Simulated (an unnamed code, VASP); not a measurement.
## One calculation of Hf, two programs

File INCAR:

```
PREC = Accurate ; ENCUT = 520
EDIFF = 1E-6 ; ISMEAR = -1
SIGMA = 0.1 ; LREAL = False
LASPH = True ; NELM = 60
ALGO = Normal ; ISIF = 2
LWAVE = False ; LCHARG = False
GGA = CA ; NBANDS = 17
```

Contents of KPOINTS:

```
regular mesh
0
Gamma
  19 19 11
```

File POSCAR:

```
Hf
1.0
    3.0329185516      0.0000000000      0.0000000000
   -1.5164592758      2.6265845133      0.0000000000
    0.0000000000      0.0000000000      4.8119292698
Hf
2
Direct
    0.3333333333      0.6666666667      0.2500000000
    0.6666666667      0.3333333333      0.7500000000
```

Input for the unnamed code:

```yaml
crystal:
  lattice:
    - [3.0329185506, 0.0, 0.0]
    - [-1.5164592753, 2.6265845124, 0.0]
    - [0.0, 0.0, 4.8119292704]
  atoms:
    - { symbol: Hf, position: [0.3333333333, 0.6666666667, 0.25] }
    - { symbol: Hf, position: [0.6666666667, 0.3333333333, 0.75] }
hamiltonian:
  xc: lda
  pseudopotentials:
    kind: paw
    paw:
      Hf: "pseudopotentials/Hf.paw"
basis:
  ecutwfc: 420
  fft_grid_basis: typed
kpoints:
  mp_grid: { grid: [19, 19, 11], shift: [0, 0, 0] }
magnetization:
  spin_polarized: false
scf:
  occupations: { method: fermi_dirac, width: 0.1 }
output:
  stress: true
```

Alike in both runs: task single point; functional LDA; k mesh 19 × 19 × 11; occupations fermi-dirac, width 0.1 eV; no spin polarisation.

```csv
,VASP,unnamed code
version,VASP 6.6.1,unnamed code
potentials or method,"VASP PAW LDA potentials, release 64 (Hf_pv)","plane waves (420 eV) with PAW, scalar-relativistic"
plane-wave cutoff (eV),520,420
valence electrons in the cell,20,52
```

```csv
,VASP,unnamed code,unnamed code less VASP
pressure (GPa),11.7,11.5,-0.16
"traceless stress, the component that is largest in VASP (GPa)",0.68,0.69,+0.017
```

The unnamed code warns that its potentials were made for another functional, while VASP's fit it. LDA's correlation is that of Perdew and Zunger in VASP and of Perdew and Wang (1992) in the unnamed code. VASP's potentials hold 20 valence electrons a cell and the unnamed code's 52, so a difference there can come from the potentials and not from the codes.

Neither program's run includes spin-orbit coupling.
